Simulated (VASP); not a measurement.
ScAl3As4:

```
Sc Al As
1.0
    -2.67500    2.67500    5.35000
     2.67500   -2.67500    5.35000
     2.67500    2.67500   -5.35000
Sc Al As
1 3 4
Direct
  0.00000 0.00000 0.00000
  0.25000 0.75000 0.50000
  0.75000 0.25000 0.50000
  0.50000 0.50000 0.00000
  0.37500 0.88500 0.00000
  0.88500 0.37500 0.00000
  0.11500 0.11500 0.49000
  0.62500 0.62500 0.51000
```

```yaml
Program: VASP 6.6.1
Task: relaxation of cell and atoms
Functional: PBE
Potentials_or_basis: VASP PAW PBE potentials, release 64 (Sc_sv, Al, As)
Cutoff: 600 eV
k_mesh: 4 × 4 × 4
Occupations: gaussian, width 0.2 eV
Spin: no spin polarisation
```

At the start: pressure 29.4 GPa; volume 19.14 Å³/atom.

**Question.** Where does the relaxation end?

**Answer.** Over 6 steps the energy falls by 480.4 meV/atom and the volume is 24.74 Å³/atom (+29.2 %); space group I-42m (No. 121, to 0.1 Å) before and after.

Step by step:
| step | energy change (eV) | largest force (eV/Å) | pressure (GPa) | volume (Å³) |
| --- | --- | --- | --- | --- |
| 1 | 0.0000 | 2.1833 | 29.37 | 153.13 |
| 2 | -2.4071 | 0.2452 | -8.32 | 244.78 |
| 3 | -3.7688 | 0.5442 | -0.56 | 201.75 |
| 4 | -3.7691 | 0.5634 | -0.26 | 200.69 |
| 5 | -3.8161 | 0.3602 | -0.04 | 199.63 |
| 6 | -3.8434 | 0.0104 | 0.40 | 197.92 |

Final structure:
```
Sc Al As
1.0
    -2.90470    2.90470    5.86431
     2.90470   -2.90470    5.86431
     2.90470    2.90470   -5.86431
Sc Al As
1 3 4
Direct
  0.00000 0.00000 0.00000
  0.25000 0.75000 0.50000
  0.75000 0.25000 0.50000
  0.50000 0.50000 0.00000
  0.39105 0.86845 0.00000
  0.86845 0.39105 0.00000
  0.13155 0.13155 0.52261
  0.60895 0.60895 0.47739
```

Caveat: the volume moved by over 15 % at a fixed basis, so the end points are rough.

Timing: the PBE cell relaxation behind this (8 atoms in its input) took 12 min of wall time on one MPI rank of Intel Xeon Platinum 8259CL (Skylake/Cascade Lake). Command: `mpirun -np 1 vasp_std > vasp.out`. The host was shared with other jobs.
